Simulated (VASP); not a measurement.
Here is a VASP 6.6.1 calculation.

The input POSCAR:

```
GaN
1.0
    2.9430000000      0.0000000000      0.0000000000
   -1.4715000000      2.5487127634      0.0000000000
    0.0000000000      0.0000000000     28.0000000000
Ga N
1 1
Direct
    0.3333333333      0.6666666667      0.5025535714
    0.6666666667      0.3333333333      0.4974464286
```

INCAR.step1

```
SYSTEM = GaN
PREC     = Accurate       ! precision mode
ENCUT    = 580            ! plane-wave cutoff, eV
ISMEAR   = 0              ! smearing method
SIGMA    = 0.02           ! smearing width, eV
LREAL    = .FALSE.        ! projectors in reciprocal space
LASPH    = .TRUE.         ! aspherical terms in the spheres
NELM     = 120            ! most SCF steps
LDIPOL   = .TRUE.       
IDIPOL   = 3            
DIPOL    = 0.5 0.5 0.500
NBANDS   = 16             ! bands
GGA      = PE             ! functional
ALGO     = Normal         ! electronic algorithm
EDIFF    = 1E-5           ! SCF threshold, eV
LWAVE    = .TRUE.         ! write WAVECAR
LCHARG   = .FALSE.        ! write CHGCAR
GGA_COMPAT= .FALSE.      
NELMDL   = -8
```

Contents of INCAR.step2:

```
SYSTEM = GaN
PREC     = Accurate       ! precision mode
ENCUT    = 580            ! plane-wave cutoff, eV
EDIFF    = 1E-6           ! SCF threshold, eV
ISMEAR   = 0              ! smearing method
SIGMA    = 0.02           ! smearing width, eV
LREAL    = .FALSE.        ! projectors in reciprocal space
LASPH    = .TRUE.         ! aspherical terms in the spheres
NELM     = 120            ! most SCF steps
ALGO     = Normal         ! electronic algorithm
ISIF     = 2              ! what is computed and relaxed
LWAVE    = .FALSE.        ! write WAVECAR
LCHARG   = .TRUE.         ! write CHGCAR
LDIPOL   = .TRUE.       
IDIPOL   = 3            
DIPOL    = 0.5 0.5 0.500
METAGGA  = R2SCAN         ! meta-GGA
LMIXTAU  = .TRUE.       
LELF     = .TRUE.         ! ELF
LVHAR    = .TRUE.       
LVACPOTAV= .TRUE.       
NBANDS   = 16             ! bands
ISTART   = 1            
GGA_COMPAT= .FALSE.
```

Contents of KPOINTS:

```
regular mesh
0
G
  9 9 1
  0 0 0
```

Potentials or basis: VASP PAW PBE potentials, release 64 (Ga_d, N).

Command:

```sh
$ cat potpaw_PBE.64/Ga_d/POTCAR potpaw_PBE.64/N/POTCAR > POTCAR
$ cp INCAR.step1 INCAR
$ mpirun -np 1 vasp_std > vasp.out
$ cp INCAR.step2 INCAR
$ mpirun -np 1 vasp_std > vasp.out
```

(1) Predict the largest force.

(2) Predict the band gap on the k mesh.

## Answers

(1) 0.068 eV/Å.

(2) 2.82 eV.

Caveat: the PAW data sets were made with another functional, which shifts forces and pressure a little.

Cost: the r2SCAN single point behind this (2 atoms in its input) took 6.9 min of wall time on one MPI rank of Intel Xeon 8481C. The host was shared, so the time is rough.
